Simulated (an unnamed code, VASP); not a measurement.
# MnS: VASP beside the unnamed code

```
CELL_PARAMETERS angstrom
0.00000 2.63877 2.63877
2.63877 0.00000 2.63877
2.63877 2.63877 0.00000
ATOMIC_POSITIONS crystal
Mn 0.00000 0.00000 0.00000
S 0.50000 0.50000 0.50000
```

Alike in both runs: task single point; functional BLYP; k mesh 8 × 8 × 8; occupations fermi-dirac, width 0.05 eV; collinear spin; Hubbard terms Mn d U = 2.9 eV, J = 0.9 eV.

|  | VASP | unnamed code |
| --- | --- | --- |
| version | VASP 6.6.1 | unnamed code |
| potentials or method | VASP PAW PBE potentials, release 64 (Mn_pv, S), cutoff 500 eV | plane waves, PAW |
| valence electrons in the cell | 19 | 21 |

|  | VASP | unnamed code | unnamed code less VASP |
| --- | --- | --- | --- |
| pressure (GPa) | 3.5 | 4.0 | +0.48 |
| net moment per atom (μB) | 2.49 | 2.50 | +0.005 |
| size of the moment on the site where the two differ most (μB) | 4.50 | 4.45 | -0.045 |

VASP's potentials were made for PBE, not for BLYP. Site moments also hang on the region over which each program counts them. The programs project onto different local orbitals, so the same U acts differently, and such runs can settle in different states. VASP's potentials hold 19 valence electrons a cell and the unnamed code's 21, so a difference there can come from the potentials and not from the codes. The unnamed code's warnings: stress scf threshold loose.

Cost of the runs:

- unnamed code: 3.1 s of wall time on 1 thread of an Arm Neoverse V2.

Each run was timed once on a host shared with other jobs, which can slow it. A run may also have computed things that aren't shown. The unnamed code was a development build.
